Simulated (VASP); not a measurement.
A run of VASP 6.6.1 is set up as follows.

POSCAR

```
NaF
1.0
    3.9439283260      0.0000000000      0.0000000000
   -1.9719641630      3.4155421210      0.0000000000
    0.0000000000      0.0000000000      4.6406460795
Na F
2 2
Direct
    0.3333333333      0.6666666667     -0.0625000000
    0.6666666667      0.3333333333      0.4375000000
    0.3333333333      0.6666666667      0.4375000000
    0.6666666667      0.3333333333      0.9375000000
```

The input INCAR.step1:

```
ALGO = Normal
EDIFF = 1E-4
ENCUT = 520
GGA = PE
ISMEAR = 0
LASPH = True
LCHARG = False
LREAL = False
LWAVE = True
NBANDS = 22
NELM = 60
PREC = Accurate
SIGMA = 0.01
```

The input INCAR.step2:

```
ALGO = Normal
EDIFF = 1E-6
ENCUT = 520
ISIF = 2
ISMEAR = 0
ISTART = 1
LASPH = True
LCHARG = False
LMIXTAU = True
LREAL = False
LWAVE = False
METAGGA = R2SCAN
NBANDS = 22
NELM = 60
PREC = Accurate
SIGMA = 0.01
```

File KPOINTS:

```
k-points
0
Gamma
  6 6 6
```

Potentials or basis: VASP PAW PBE potentials, release 64 (Na_pv, F).

Run with:

```console
$ cat potpaw_PBE.64/Na_pv/POTCAR potpaw_PBE.64/F/POTCAR > POTCAR
$ cp INCAR.step1 INCAR
$ mpirun -np 1 vasp_std > vasp.out
$ cp INCAR.step2 INCAR
$ mpirun -np 1 vasp_std > vasp.out
```

(1) Estimate the band gap on the k mesh.

(2) What does it give for the pressure?

Results:

(1) 6.17 eV.

(2) -2.6 GPa.

Caveat: the structure was generated, so it needn't be the stable form of NaF; the PAW data sets were made with another functional, which shifts forces and pressure a little.

Cost: a run of the r2SCAN single point behind this (4 atoms in its input) took 79 s of wall time on one MPI rank of Intel Xeon 6975P-C (Granite Rapids). The host was shared, so the time is rough.
